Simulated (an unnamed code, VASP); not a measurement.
# Two plane-wave programs on Zr2C3

Contents of INCAR:

```
SYSTEM = Zr2C3
PREC     = Accurate       ! precision mode
ENCUT    = 520            ! plane-wave cutoff, eV
EDIFF    = 1E-6           ! SCF threshold, eV
ISMEAR   = 0              ! smearing method
SIGMA    = 0.1            ! smearing width, eV
LREAL    = .FALSE.        ! projectors in reciprocal space
LASPH    = .TRUE.         ! aspherical terms in the spheres
NELM     = 80             ! most SCF steps
ALGO     = Normal         ! electronic algorithm
ISIF     = 2              ! what is computed and relaxed
LWAVE    = .FALSE.        ! write WAVECAR
LCHARG   = .FALSE.        ! write CHGCAR
GGA      = PE             ! functional
NBANDS   = 26             ! bands
```

KPOINTS

```
Automatic mesh
0
G
  6 6 4
  0 0 0
```

Contents of POSCAR:

```
Zr2C3
1.0
    3.0419015925     -1.6781100754      0.0000000000
    3.0419015925      1.6781100754      0.0000000000
   -2.8011181673      0.0000000000      6.0074542364
Zr C
2 3
Direct
    0.7554149609      0.7554149609      0.2141194870
    0.2445850391      0.2445850391      0.7858805130
    0.0000000000      0.0000000000      0.0000000000
    0.4438625668      0.4438625668      0.5649833706
    0.5561374332      0.5561374332      0.4350166294
```

Input for the unnamed code:

```yaml
crystal:
  lattice:
    - [3.0419015925, -1.6781100754, 0.0]
    - [3.0419015925, 1.6781100754, 0.0]
    - [-2.8011181673, 0.0, 6.0074542364]
  atoms:
    - { symbol: Zr, position: [0.7554149609, 0.7554149609, 0.214119487] }
    - { symbol: Zr, position: [0.2445850391, 0.2445850391, 0.785880513] }
    - { symbol: C, position: [0.0, 0.0, 0.0] }
    - { symbol: C, position: [0.4438625668, 0.4438625668, 0.5649833706] }
    - { symbol: C, position: [0.5561374332, 0.5561374332, 0.4350166294] }
basis:
  ecutwfc: 420
kpoints:
  mp_grid: { grid: [6, 6, 4] }
hamiltonian:
  xc: pbe
scf:
  occupations: { method: gaussian, width: 0.1 }
  lower_state_search: "off"
output:
  forces: true
  stress: true
  eigenvalues: true
```

Change from the starting cell: the structure that the rattled A-type sesquioxide type (P-3m1, No. 164) fell into.

Alike in both runs: task single point; functional PBE; k mesh 6 × 6 × 4; occupations gaussian, width 0.1 eV; no spin polarisation.

|  | VASP | unnamed code |
| --- | --- | --- |
| version | VASP 6.6.1 | unnamed code |
| potentials or method | VASP PAW PBE potentials, release 64 (Zr_sv, C) | scalar-relativistic, plane waves, PAW |
| plane-wave cutoff (eV) | 520 | 420 |
| valence electrons in the cell | 36 | 36 |

|  | VASP | unnamed code | unnamed code less VASP |
| --- | --- | --- | --- |
| gap on the k mesh at the Fermi level (eV) | none | none | - |
| pressure (GPa) | 0.3 | 0.0 | -0.28 |
| traceless stress, the component that is largest in VASP (GPa) | -0.34 | -0.41 | -0.072 |
| rms of the force components (eV/Å) | 0.028 | 0.028 | +0.0006 |

Atom by atom the forces differ by 0.033 eV/Å (rms over components). A gap of «none» marks a metal or a gap that the smearing closes.

The k mesh is coarse, so the values compare programs but aren't converged.

Time and hardware:

- unnamed code: 1.9 s of wall time on 1 thread of an Intel Xeon 6975P-C (Granite Rapids), started by `dft run input.yaml --threads 1 --pin off --max-ram 2560MiB --backend cpu --events-out ev --progress --plain --runs-dir out`.

Each run was timed once on a shared host, so it is rough. A time includes anything else that the run computed. The unnamed code was a development build.
